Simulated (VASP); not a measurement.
Write the native input for VASP 6.6.1 that does the following.

```
Task                               : single point
Functional                         : HSE06
Potentials or basis                : VASP PAW PBE potentials, release 64 (Mg, O)
Cutoff                             : 520 eV
k mesh                             : 6 × 6 × 4
Occupations                        : gaussian, width 0.01 eV
Spin                               : no spin polarisation
Dipole correction                  : no
Grid for exact exchange (PRECFOCK) : Normal
Further INCAR settings             : ALGO = Normal; EDIFF = 1e-06; NBANDS = 16
Share of exact exchange            : 0.25
Screening parameter                : 0.2079 1/Å
```

Crystal: MgO.

```
Mg O
1.0
     3.28822    0.00000    0.00000
    -1.64411    2.84768    0.00000
     0.00000    0.00000    4.93368
Mg O
2 2
Direct
  0.33333 0.66667 0.98678
  0.66667 0.33333 0.48678
  0.33333 0.66667 0.38822
  0.66667 0.33333 0.88822
```

This cell differs from its parent crystal: uniaxial z strain -2.0%.

These files were run (other wordings do the same):

POSCAR

```
MgO
1.0
    3.2882171868      0.0000000001      0.0000000000
   -1.6441085934      2.8476796169      0.0000000000
    0.0000000000      0.0000000000      4.9336790829
Mg O
2 2
Direct
    0.3333333333      0.6666666667     -0.0132221781
    0.6666666667      0.3333333333      0.4867778219
    0.3333333333      0.6666666667      0.3882221781
    0.6666666667      0.3333333333      0.8882221781
```

INCAR.step1

```
SYSTEM = MgO
  PREC = Accurate
  ENCUT = 520
  EDIFF = 1E-5
  ISMEAR = 0
  SIGMA = 0.01
  LREAL = .FALSE.
  LASPH = .TRUE.
  NELM = 60
  ALGO = Normal
  ISIF = 2
  LWAVE = .TRUE.
  LCHARG = .FALSE.
  NBANDS = 16
  GGA = PE
```

INCAR.step2

```
SYSTEM = MgO
  PREC = Accurate
  ENCUT = 520
  EDIFF = 1E-6
  ISMEAR = 0
  SIGMA = 0.01
  LREAL = .FALSE.
  LASPH = .TRUE.
  NELM = 60
  ALGO = Normal
  ISIF = 2
  LWAVE = .FALSE.
  LCHARG = .FALSE.
  GGA = PE
  LHFCALC = .TRUE.
  HFSCREEN = 0.2079
  PRECFOCK = Normal
  NBANDS = 16
  ISTART = 1
```

KPOINTS

```
Automatic mesh
0
G
  6 6 4
  0 0 0
```

Potentials or basis: VASP PAW PBE potentials, release 64 (Mg, O).

Launch:

```console
$ cat potpaw_PBE.64/Mg/POTCAR potpaw_PBE.64/O/POTCAR > POTCAR
$ cp INCAR.step1 INCAR
$ mpirun -np 1 vasp_std > vasp.out
$ cp INCAR.step2 INCAR
$ mpirun -np 1 vasp_std > vasp.out
```

Results of the run:

The pressure is 2.1 GPa, the largest force is 0.006 eV/Å and the band gap on the k mesh is 5.16 eV.

Caveat: the cell differs from its parent crystal (uniaxial z strain -2.0%); the structure was generated, so it needn't be the stable form of MgO; the PAW data sets were made with another functional, which shifts forces and pressure a little.

Wall time 64 min on 1 thread of Intel Xeon 8259CL, with other jobs on the host, peak memory 0.29 GiB.
